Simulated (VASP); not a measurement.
Wanted: the native input for a VASP 6.6.1 run.

```yaml
Task: single point
Functional: PBE
Potentials_or_basis: VASP PAW PBE potentials, release 64 (Pt, S)
Cutoff: 520 eV
k_mesh: 12 × 12 × 1
Occupations: fermi-dirac, width 0.02 eV
Spin: no spin polarisation
Dipole_correction: yes
Further_INCAR_settings: ALGO = Normal; EDIFF = 1e-06; NBANDS = 18
```

The structure of PtS2 lies in POSCAR:

```
PtS2
1.0
    3.5380032266      0.0000000000      0.0000000000
   -1.7690016133      3.0946406797      0.0000000000
    0.0000000000      0.0000000000     29.6849614792
Pt S
1 2
Direct
    0.0000000000      0.0000000000      0.3031838194
    0.3323421129      0.6646842258      0.3446241190
    0.6676578871      0.3353157742      0.2617435198
```

This cell differs from its parent crystal: uniaxial y strain +1.0%.

The input as run:

INCAR

```
PREC     = Accurate       # precision mode
ENCUT    = 520            # plane-wave cutoff, eV
EDIFF    = 1E-6           # SCF threshold, eV
ISMEAR   = -1             # smearing method
SIGMA    = 0.02           # smearing width, eV
LREAL    = F              # projectors in reciprocal space
LASPH    = T              # aspherical terms in the spheres
NELM     = 80             # most SCF steps
ALGO     = Normal         # electronic algorithm
ISIF     = 2              # what is computed and relaxed
LWAVE    = F              # write WAVECAR
LCHARG   = F              # write CHGCAR
LDIPOL   = T            
IDIPOL   = 3            
DIPOL    = 0.5 0.5 0.303
GGA      = PE             # functional
NBANDS   = 18             # bands
```

KPOINTS

```
Automatic mesh
0
Gamma
  12 12 1
```

Potentials or basis: VASP PAW PBE potentials, release 64 (Pt, S).

Command:

```bash
$ cat potpaw_PBE.64/Pt/POTCAR potpaw_PBE.64/S/POTCAR > POTCAR
$ mpirun -np 1 vasp_std > vasp.out
```

Results of the run:

```json
{"Largest force": "0.078 eV/Å", "Band gap on the k mesh": "1.78 eV, indirect (least direct gap 1.94 eV)"}
```

Caveat: the cell differs from its parent crystal (uniaxial y strain +1.0%); spin-orbit coupling is left out, which moves the levels of the heavy elements.

Wall time 3.8 min on 1 thread of Intel(R) Xeon(R) 6975P-C (Granite Rapids), on a shared host, peak memory 0.56 GiB.
